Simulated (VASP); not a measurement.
Here is a VASP 6.6.1 calculation.

File INCAR:

```
ALGO     = Normal         # electronic algorithm
EDIFF    = 1E-7           # SCF threshold, eV
ENCUT    = 520            # plane-wave cutoff, eV
GGA      = PE             # functional
ISIF     = 2              # what is computed and relaxed
ISMEAR   = 0              # smearing method
LASPH    = T              # aspherical terms in the spheres
LCHARG   = F              # write CHGCAR
LREAL    = F              # projectors in reciprocal space
LWAVE    = F              # write WAVECAR
NBANDS   = 20             # bands
NELM     = 60             # most SCF steps
PREC     = Accurate       # precision mode
SIGMA    = 0.1            # smearing width, eV
```

File KPOINTS:

```
k-points
0
Gamma
  12 12 10
```

Contents of POSCAR:

```
HfAl3N
1.0
    5.1318418503      0.0000000000      0.0000000000
   -2.5659209251      4.4443054105      0.0000000000
    0.0000000000      0.0000000000      4.1452789011
Hf Al N
1 3 1
Direct
    0.0000000000      0.0000000000      0.5000000000
    0.5000000000      0.0000000000      0.0000000000
    0.0000000000      0.5000000000      0.0000000000
    0.5000000000      0.5000000000      0.0000000000
    0.0000000000      0.0000000000      0.0000000000
```

Potentials or basis: VASP PAW PBE potentials, release 64 (Hf_pv, Al, N).

Command:

```bash
$ cat potpaw_PBE.64/Hf_pv/POTCAR potpaw_PBE.64/Al/POTCAR potpaw_PBE.64/N/POTCAR > POTCAR
$ mpirun -np 1 vasp_std > vasp.out
```

(1) What does it give for the band gap on the k mesh?

(2) Estimate the pressure.

Answers

(1) zero (bands 12 and 13 overlap by 1.57 eV).

(2) -0.3 GPa.

Caveat: spin-orbit coupling is left out, which moves the levels of the heavy elements.

Time and hardware: the PBE single point behind this (5 atoms in its input) needed 3.1 min of wall time on one MPI rank of AMD EPYC 7R32 (Zen 2). The host was shared, so the time is rough.
